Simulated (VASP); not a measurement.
# SrAg2B2 (C2/m) in VASP: notebook

Runs on SrAg2B2. Level: PBE. Tasks: single point, relaxation of cell and atoms.

All numbers are computed with VASP 6.6.1; they aren't measurements. Logs are shortened: lines on timing, memory, paths and dates and some standing lists are left out, and cuts for length are marked.

## Step 1: The cell of the first run

Symmetry: C2/m, No. 12, monoclinic system. Conventional cell: a = 5.735 Å, b = 3.306 Å, c = 7.790 Å, α = 90.00°, β = 103.85°, γ = 90.00°. Sr (site symmetry 2/m) has 6 B at 2.41 to 2.42 Å and 6 Ag at 3.17 to 3.18 Å and 6 Sr at 3.31 Å within 3.4 Å. Within 2.9 Å of Ag (site symmetry m) lie 3 B at 2.18 Å. Within 2.9 Å of B (site symmetry m) lie 3 Ag at 2.18 Å and 3 Sr at 2.41 to 2.42 Å.

The cell was generated, and may not be a known phase.

## Step 2: Single point, PBE

INCAR reads:

```
PREC     = Accurate       # precision mode
ENCUT    = 520            # plane-wave cutoff, eV
EDIFF    = 1E-7           # SCF threshold, eV
ISMEAR   = 0              # smearing method
SIGMA    = 0.1            # smearing width, eV
LREAL    = F              # projectors in reciprocal space
LASPH    = T              # aspherical terms in the spheres
NELM     = 100            # most SCF steps
ALGO     = Normal         # electronic algorithm
ISIF     = 2              # what is computed and relaxed
LWAVE    = F              # write WAVECAR
LCHARG   = F              # write CHGCAR
GGA      = PE             # functional
NBANDS   = 27             # bands
```

KPOINTS reads:

```
regular mesh
0
Gamma
  6 6 2
```

POSCAR reads:

```
SrAg2B2
1.0
    2.8672543700     -1.6529165200      0.0000000000
    2.8672543700      1.6529165200      0.0000000000
   -1.8649554000      0.0000000000      7.5638507800
Sr Ag B
1 2 2
Direct
    0.0000000000      0.0000000000      0.5000000000
    0.2248049800      0.2248049800      0.1648365000
    0.7751950200      0.7751950200      0.8351635000
    0.3967544400      0.3967544400      0.6953097600
    0.6032455600      0.6032455600      0.3046902400
```

Potentials or basis: VASP PAW PBE potentials, release 64 (Sr_sv, Ag, B).

On the command line:

```sh
$ cat potpaw_PBE.64/Sr_sv/POTCAR potpaw_PBE.64/Ag/POTCAR potpaw_PBE.64/B/POTCAR > POTCAR
$ mpirun -np 1 vasp_std > vasp.out
```

OUTCAR:

```text
PREC = Accurate
   ENCUT = 520
   EDIFF = 1E-7
   ISMEAR = 0
   LREAL = F
   LASPH = T
   NELM = 100
   ISIF = 2
   GGA = PE

 ion  position               nearest neighbor table
   1  0.000  0.000  0.500-   5 2.41   5 2.41   4 2.41   4 2.41   4 2.42   5 2.42   2 3.17   3 3.17
                             2 3.17   3 3.17   2 3.18   3 3.18
   2  0.225  0.225  0.165-   5 2.18   5 2.18   5 2.18   3 3.13   3 3.13   1 3.17   1 3.17   3 3.17
                             1 3.18
   3  0.775  0.775  0.835-   4 2.18   4 2.18   4 2.18   2 3.13   2 3.13   1 3.17   1 3.17   2 3.17
                             1 3.18
   4  0.397  0.397  0.695-   3 2.18   3 2.18   3 2.18   1 2.41   1 2.41   1 2.42
   5  0.603  0.603  0.305-   2 2.18   2 2.18   2 2.18   1 2.41   1 2.41   1 2.42

  LATTYP: Found a base centered monoclinic cell.
 ALAT       =     5.7345087400
 B/A-ratio  =     0.5764806001
 C/A-ratio  =     1.3585073179
 COS(beta)  =    -0.2393923395

  Lattice vectors:

 A1 = (   2.8672543700,  -1.6529165200,   0.0000000000)
 A2 = (   2.8672543700,   1.6529165200,   0.0000000000)
 A3 = (  -1.8649554000,   0.0000000000,   7.5638507800)

Analysis of symmetry for initial positions (statically):
=====================================================================
 Subroutine PRICEL returns:
 Original cell was already a primitive cell.

 Routine SETGRP: Setting up the symmetry group for a
 base centered monoclinic supercell.

 Subroutine GETGRP returns: Found  4 space group operations
 (whereof  4 operations were pure point group operations)
 out of a pool of  4 trial point group operations.

The static configuration has the point symmetry C_2h.

Analysis of symmetry for dynamics (positions and initial velocities):
=====================================================================
 Subroutine PRICEL returns:
 Original cell was already a primitive cell.

 Routine SETGRP: Setting up the symmetry group for a
 base centered monoclinic supercell.

 Subroutine GETGRP returns: Found  4 space group operations
 (whereof  4 operations were pure point group operations)
 out of a pool of  4 trial point group operations.

The dynamic configuration has the point symmetry C_2h.

 Subroutine INISYM returns: Found  4 space group operations
 (whereof  4 operations are pure point group operations),
 and found     1 'primitive' translations

----------------------------------------------------------------------------------------

[... 99 lines left out ...]
   LREAL  =      F    real-space projection
   EDIFFG = 0.1E-05   stopping-criterion for IOM
   NSW    =      0    number of steps for IOM
   IBRION =     -1    ionic relax: 0-MD 1-quasi-New 2-CG
   NFREE  =      0    steps in history (QN), initial steepest desc. (CG)
   ISIF   =      2    stress and relaxation
   ISYM   =      2    0-nonsym 1-usesym 2-fastsym
   POTIM  = 0.5000    time-step for ionic-motion
   TEBEG  =    0.0;   TEEND  =   0.0 temperature during run
   PSTRESS=    0.0 pullay stress
   NELECT =      38.0000    total number of electrons
   NUPDOWN=      -1.0000    fix difference up-down
   EMIN   =  10.00;   EMAX   =-10.00  energy-range for DOS
   EFERMI =   0.00;   METHOD = LEGACY
   ISMEAR =     0;   SIGMA  =   0.10  broadening in eV -4-tet -1-fermi 0-gaus
   EFERMI_NEDOS =   21; number of points for ismear=-14 and -15
   IALGO  =     38    algorithm
   IMIX   =      4    mixing-type and parameters
     AMIX     =   0.40;   BMIX     =  1.00
     AMIX_MAG =   1.60;   BMIX_MAG =  1.00
  volume/ion in A,a.u.               =      14.34        96.76
  Fermi-wavevector in a.u.,A,eV,Ry     =   1.324868  2.503638 23.881975  1.755276
  Thomas-Fermi vector in A             =   2.454371
   LORBIT       =      0    0 simple, 1 ext, 2 COOP (PROOUT), +10 PAW based schemes
   GGA     = PE    functional components
   LHFCALC =     F    Hartree Fock is set to
   AEXX    =    0.0000 exact exchange contribution
   IVDW    =     0    specifies the selected vdW correction
   LEPSILON=     F    determine dielectric tensor
   LRPA    =     F    only Hartree local field effects (RPA)
 non-spin polarized calculation
 Gauss-broadening in eV      SIGMA  =   0.10
  energy-cutoff  :      520.00
  volume of cell :       71.70
 maximum number of plane-waves:      1944
 NGX is ok and might be reduce to    28

 number of electron      37.9999996 magnetization

 Free energy of the ion-electron system (eV)
  ---------------------------------------------------
  ext. energy  EPLUGINS =         0.00000000
  ---------------------------------------------------
  free energy    TOTEN  =       -14.14554190 eV

  energy without entropy =      -14.13815967  energy(sigma->0) =      -14.14185079

 E-fermi :   6.8381     XC(G=0): -11.6091

 val. band max:        6.6886872184   @ k =  -0.3333   0.3333   0.0000
 cond. band min:       6.8516710720   @ k =  -0.3333   0.1667   0.5000
 fundamental gap:      0.1629838536
 Fermi energy:         6.8380791305

 k-point     1 :       0.0000    0.0000    0.0000
  band No.  band energies     occupation
      1     -26.7414      2.00000
      2      -9.7755      2.00000
      3      -8.1973      2.00000
      4      -8.1941      2.00000
      5      -2.5987      2.00000
      6      -1.1330      2.00000
[... 709 lines left out ...]
     26      13.7728      0.00000
     27      15.4526      0.00000

 [... further k-points ...]

------------------------ aborting loop because EDIFF is reached ----------------------------------------

  FORCE on cell =-STRESS in cart. coord.  units (eV):
  Direction    XX          YY          ZZ          XY          YZ          ZX
  --------------------------------------------------------------------------------------
  -------------------------------------------------------------------------------------
  Total       12.0748082     11.7766919     12.7634753      0.0000000      0.0000000     -0.1019368
  in kB      269.8365218    263.1744995    285.2262122      0.0000000      0.0000000     -2.2779892
  external PRESSURE =     272.7457445 kB  Pullay stress =       0.0000000 kB

 VOLUME and BASIS-vectors are now :
 -----------------------------------------------------------------------------
  energy-cutoff  :      520.00
  volume of cell :       71.70
      direct lattice vectors                 reciprocal lattice vectors
     2.867254370 -1.652916520  0.000000000     0.174382854 -0.302495615  0.042996121
     2.867254370  1.652916520  0.000000000     0.174382854  0.302495615  0.042996121
    -1.864955400  0.000000000  7.563850780     0.000000000  0.000000000  0.132207791

 POSITION                                       TOTAL-FORCE (eV/Angst)
 -----------------------------------------------------------------------------------
     -0.93248      0.00000      3.78193         0.000000      0.000000      0.000000
      0.98173      0.00000      1.24680        -0.021931      0.000000     -1.282039
      2.88782      0.00000      6.31705         0.021931      0.000000      1.282039
      0.97847      0.00000      5.25922        -0.003278      0.000000      2.958044
      2.89108      0.00000      2.30463         0.003278      0.000000     -2.958044
 -----------------------------------------------------------------------------------
    total drift:                                0.000000     -0.000000     -0.000000

  FREE ENERGIE OF THE ION-ELECTRON SYSTEM (eV)
  ---------------------------------------------------
  free  energy   TOTEN  =       -14.1455419028 eV

  energy  without entropy=      -14.1381596747  energy(sigma->0) =      -14.14185079
```

OSZICAR:

```text
N       E                     dE             d eps       ncg     rms          rms(c)
DAV:   1     0.224783752905E+03    0.22478E+03   -0.19357E+04  1404   0.137E+03
DAV:   2    -0.136962254057E+02   -0.23848E+03   -0.22905E+03  1586   0.311E+02
DAV:   3    -0.256976613958E+02   -0.12001E+02   -0.11822E+02  2054   0.626E+01
DAV:   4    -0.258946853888E+02   -0.19702E+00   -0.19635E+00  1899   0.668E+00
DAV:   5    -0.258973038058E+02   -0.26184E-02   -0.26172E-02  1784   0.714E-01    0.762E+01
DAV:   6    -0.186683013742E+02    0.72290E+01   -0.68782E+01  1756   0.862E+01    0.259E+01
DAV:   7    -0.140930917370E+02    0.45752E+01   -0.29511E+01  1536   0.371E+01    0.159E+01
DAV:   8    -0.143133645743E+02   -0.22027E+00   -0.22332E+00  1614   0.976E+00    0.114E+01
DAV:   9    -0.141442146809E+02    0.16915E+00   -0.66261E-01  1697   0.653E+00    0.274E+00
DAV:  10    -0.141457970972E+02   -0.15824E-02   -0.41100E-02  1567   0.120E+00    0.850E-01
DAV:  11    -0.141460778424E+02   -0.28075E-03   -0.18204E-03  1657   0.238E-01    0.525E-01
DAV:  12    -0.141456209520E+02    0.45689E-03   -0.76097E-04  1621   0.238E-01    0.209E-01
DAV:  13    -0.141455389818E+02    0.81970E-04   -0.35950E-04  1627   0.147E-01    0.313E-02
DAV:  14    -0.141455418216E+02   -0.28399E-05   -0.25769E-05  1574   0.300E-02    0.281E-02
DAV:  15    -0.141455418435E+02   -0.21847E-07   -0.11309E-06  1934   0.560E-03    0.330E-03
DAV:  16    -0.141455419028E+02   -0.59342E-07   -0.33250E-07  1438   0.292E-03
   1 F= -.14145542E+02 E0= -.14141851E+02  d E =-.738223E-02
```

stdout:

```text
POSCAR found type information on POSCAR SrAgB
 POSCAR found :  3 types and       5 ions
 scaLAPACK will be used
 LDA part: xc-table for (Slater+PW92), standard interpolation
 POSCAR, INCAR and KPOINTS ok, starting setup
 FFT: planning ... GRIDC
 FFT: planning ... GRID_SOFT
 FFT: planning ... GRID
 WAVECAR not read
 entering main loop
```

It took 43 s on 1 thread of AMD EPYC 9R45 (Zen 5), shared host; peak memory 0.2 GiB.

What came out:

| Item | Value |
| --- | --- |
| Free energy | -14.1455 eV |
| Pressure | 27.3 GPa |
| Largest force | 2.958 eV/Å |
| Band gap on the k mesh | zero (bands 19 and 20 overlap by 1.76 eV) |

Forces in eV/Å, atoms in the order of the input:
```
Sr   0.000  0.000  0.000
Ag  -0.022  0.000 -1.282
Ag   0.022  0.000  1.282
B   -0.003  0.000  2.958
B    0.003  0.000 -2.958
```

Caveat: the k points lie up to 0.42 Å⁻¹ apart, too coarse for converged energies and pressures of a metal; forces of over 1 eV/Å act on the atoms, so gaps and moduli don't describe the material at rest.

## Step 3: Single point, PBE

This run uses another cell than the first one, of 17.69 Å³/atom.

INCAR reads:

```
SYSTEM = SrAg2B2
  PREC = Accurate
  ENCUT = 520
  EDIFF = 1E-6
  ISMEAR = 0
  SIGMA = 0.1
  LREAL = .FALSE.
  LASPH = .TRUE.
  NELM = 60
  ALGO = Normal
  ISIF = 2
  LWAVE = .FALSE.
  LCHARG = .TRUE.
  GGA = PE
  LELF = .TRUE.
  LVHAR = .TRUE.
  NBANDS = 27
```

KPOINTS reads:

```
Automatic mesh
0
G
  6 6 2
  0 0 0
```

POSCAR reads:

```
SrAg2B2
1.0
    3.5776569939     -2.0771433940      0.0001802249
    3.5776569939      2.0771433940      0.0001802249
   -2.3265489124      0.0000000000      5.9498894476
Sr Ag B
1 2 2
Direct
    0.0000000000      0.0000000000      0.5000000000
    0.2076396272      0.2076396272      0.1214007873
    0.7923603728      0.7923603728      0.8785992127
    0.4524087154      0.4524087154      0.8628294787
    0.5475912846      0.5475912846      0.1371705213
```

Potentials or basis: VASP PAW PBE potentials, release 64 (Sr_sv, Ag, B).

On the command line:

```sh
$ cat potpaw_PBE.64/Sr_sv/POTCAR potpaw_PBE.64/Ag/POTCAR potpaw_PBE.64/B/POTCAR > POTCAR
$ mpirun -np 1 vasp_std > vasp.out
```

It took 41 s on 1 thread of AMD EPYC 9R45 (Zen 5), shared host; peak memory 0.21 GiB.

Results (log left out):

| Item | Value |
| --- | --- |
| Free energy | -18.9384 eV |
| Pressure | 0.0 GPa |
| Largest force | 0.021 eV/Å |
| Band gap on the k mesh | zero (bands 19 and 20 overlap by 2.31 eV) |

Forces on the atoms (eV/Å):
```
Sr   0.000  0.000  0.000
Ag   0.002  0.000 -0.021
Ag  -0.002  0.000  0.021
B    0.008  0.000  0.001
B   -0.008  0.000 -0.001
```

Stress tensor (GPa, compression positive):
```
 0.13  0.00 -0.04
 0.00  0.01  0.00
-0.04  0.00 -0.04
```

Levels at points of the mesh, in eV from the Fermi level:
| k point | band 15 | band 16 | band 17 | band 18 | band 19 | band 20 | band 21 | band 22 | band 23 | band 24 |
| --- | --- | --- | --- | --- | --- | --- | --- | --- | --- | --- |
| (0.00, 0.00, 0.00) | -4.05 | -3.13 | -2.40 | 0.96 | 1.53 | 1.53 | 2.42 | 2.55 | 4.05 | 4.17 |
| (0.50, 0.00, 0.00) | -4.14 | -4.01 | -1.93 | -1.44 | -1.15 | 0.83 | 1.23 | 3.48 | 3.95 | 5.37 |
| (0.50, 0.50, 0.00) | -4.16 | -3.85 | -1.91 | -1.35 | -1.19 | -0.74 | 2.43 | 2.59 | 4.09 | 5.49 |
| (0.00, 0.00, 0.50) | -4.13 | -4.05 | -1.11 | 1.26 | 1.26 | 2.11 | 2.45 | 3.87 | 4.07 | 4.40 |
| (0.50, 0.00, 0.50) | -4.15 | -3.87 | -1.92 | -1.31 | -1.14 | -0.78 | 2.45 | 2.64 | 4.14 | 5.43 |
| (0.50, 0.50, 0.50) | -4.14 | -4.00 | -1.94 | -1.48 | -1.21 | 0.95 | 1.25 | 3.48 | 3.86 | 5.33 |

Caveat: the k points lie up to 0.53 Å⁻¹ apart, too coarse for converged energies and pressures of a metal.

## Step 4: Single point, PBE

This run uses another cell than the first one, of 17.69 Å³/atom.

INCAR reads:

```
ALGO = Normal
EDIFF = 1E-7
ENCUT = 520
GGA = PE
ISIF = 2
ISMEAR = 0
LASPH = True
LCHARG = False
LREAL = False
LWAVE = False
NBANDS = 27
NELM = 100
PREC = Accurate
SIGMA = 0.1
```

KPOINTS reads:

```
k-points
0
Gamma
  6 6 4
```

Changes to POSCAR since step 3:

```diff
@@ -2,5 +2,5 @@
 1.0
-    3.5776569939     -2.0771433940      0.0001802249
-    3.5776569939      2.0771433940      0.0001802249
-   -2.3265489124      0.0000000000      5.9498894476
+    3.5776569985     -2.0771433940      0.0000000000
+    3.5776569985      2.0771433940      0.0000000000
+   -2.3262491831      0.0000000000      5.9500066402
 Sr Ag B
```

On the command line:

```sh
$ cat potpaw_PBE.64/Sr_sv/POTCAR potpaw_PBE.64/Ag/POTCAR potpaw_PBE.64/B/POTCAR > POTCAR
$ mpirun -np 1 vasp_std > vasp.out
```

Run time: 70 s. Hardware: 1 thread of AMD EPYC 9R45 (Zen 5), shared host; peak memory 0.25 GiB.

It converged, with:

* Free energy: -18.8938 eV
* Pressure: 0.1 GPa
* Largest force: 0.046 eV/Å
* Band gap on the k mesh: zero (bands 19 and 20 overlap by 2.31 eV)

Forces in eV/Å, atoms in the order of the input:
```
Sr   0.000  0.000  0.000
Ag  -0.011  0.000 -0.045
Ag   0.011  0.000  0.045
B   -0.021  0.000  0.013
B    0.021  0.000 -0.013
```

Stress tensor (GPa, compression positive):
```
 0.12  0.00 -0.19
 0.00 -0.09  0.00
-0.19  0.00  0.16
```

Levels at points of the mesh, in eV from the Fermi level:
```tsv
k point	band 16	band 17	band 18	band 19	band 20	band 21	band 22	band 23
(0.00, 0.00, 0.00)	-3.15	-2.41	0.94	1.52	1.52	2.40	2.54	4.04
(0.50, 0.00, 0.00)	-4.03	-1.95	-1.45	-1.16	0.82	1.21	3.47	3.93
(0.50, 0.50, 0.00)	-3.86	-1.93	-1.36	-1.20	-0.75	2.41	2.57	4.07
(0.00, 0.00, 0.50)	-4.07	-1.12	1.25	1.25	2.10	2.43	3.85	4.05
(0.50, 0.00, 0.50)	-3.89	-1.94	-1.33	-1.16	-0.79	2.43	2.62	4.12
(0.50, 0.50, 0.50)	-4.01	-1.95	-1.49	-1.22	0.93	1.23	3.46	3.84
```

(Continued in part 2 of 2.)

The gap in the log of VASP goes by the Fermi energy; the results here count the filled bands.